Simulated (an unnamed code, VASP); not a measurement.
# C: VASP beside the unnamed code

```
CELL_PARAMETERS angstrom
2.46466 0.00000 0.00000
-1.23233 2.13446 0.00000
0.00000 0.00000 3.57197
ATOMIC_POSITIONS crystal
C 0.32522 0.66667 0.00000
C 0.67478 0.33333 0.00000
```

Change from the starting cell: mode 4 frozen in at +0.000 Å and mode 5 at -0.020 Å (largest displacements).

Alike in both runs: task single point; functional PBE; dispersion D3(BJ); k mesh 21 × 21 × 12; occupations gaussian, width 0.15 eV; no spin polarisation.

```csv
,VASP,unnamed code
version,VASP 6.6.1,unnamed code
potentials or method,"VASP PAW PBE potentials, release 64 (C)","scalar-relativistic, plane waves, PAW"
plane-wave cutoff (eV),520,520
valence electrons in the cell,8,8
```

|  | VASP | unnamed code | unnamed code less VASP |
| --- | --- | --- | --- |
| gap on the k mesh at the Fermi level (eV) | none | none | - |
| pressure (GPa) | 1.1 | 0.7 | -0.41 |
| traceless stress, the component that is largest in VASP (GPa) | 4.03 | 3.96 | -0.064 |
| rms of the force components (eV/Å) | 1.249 | 1.248 | -0.0016 |

Atom by atom the forces differ by 0.002 eV/Å (rms over components). A gap of «none» marks a metal or a gap that the smearing closes.

Run times:

- unnamed code: 36 s of wall time on 1 thread of an Arm Neoverse N1, started by `dft run input.yaml --threads 1 --pin off --max-ram 2048MiB --backend cpu --events-out ev --progress --plain --runs-dir out`.

Each time is that of a single run on a host shared with other jobs, which can slow it. A time includes anything else that the run computed. The unnamed code was a development build.
